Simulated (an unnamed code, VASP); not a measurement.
## Te2Mo: VASP beside the unnamed code

```xyz
3
Lattice="3.5046 0.0000 0.0000 -1.7523 3.0351 0.0000 0.0000 0.0000 32.0000" Properties=species:S:1:pos:R:3 pbc="T T T"
Mo    0.0000    0.0000   16.0000
Te    0.0000    2.0234   17.8166
Te    0.0000    2.0234   14.1834
```

Alike in both runs: functional PBE; dispersion D3(BJ); k mesh 9 × 9 × 1; occupations gaussian, width 0.02 eV; no spin polarisation.

The unnamed code relaxed the structure, and its values are those at the end. VASP's run is a single point on that final structure, the one shown.

|  | VASP | unnamed code |
| --- | --- | --- |
| version | VASP 6.6.1 | unnamed code |
| potentials or method | VASP PAW PBE potentials, release 64 (Mo_sv, Te), cutoff 400 eV | scalar-relativistic, plane waves, PAW |
| valence electrons in the cell | 26 | 46 |

VASP gave:

```
gap on the k mesh at the Fermi level (eV) : 1.19
least direct gap on the mesh (eV)         : 1.19
rms of the force components (eV/Å)        : 0.007
```

**Question.** Estimate the unnamed code's values.

**Answer.** gap on the k mesh at the Fermi level (eV): 1.19; least direct gap on the mesh (eV): 1.19; rms of the force components (eV/Å): 0.000.

VASP's potentials hold 26 valence electrons a cell and the unnamed code's 46, so a difference there can come from the potentials and not from the codes. The unnamed code's warnings: relaxed geometry near dispersion switch.

Spin-orbit coupling is off throughout.

Time and hardware:

|  | VASP | unnamed code |
| --- | --- | --- |
| wall time | not given | 30 s |
| run on | 1 core | 1 thread |
| processor | AMD EPYC 9R45 (Zen 5) | Arm Neoverse V2 |
| launch command | `mpirun -np 1 vasp_std > vasp.out` | `dft run input.yaml --threads 1 --pin off --max-ram 3072MiB --backend cpu --events-out ev --progress --plain --runs-dir out` |

Each run was timed once on a host shared with other jobs, which can slow it. The unnamed code's time covers its whole relaxation, of 2 steps. The unnamed code was a development build.
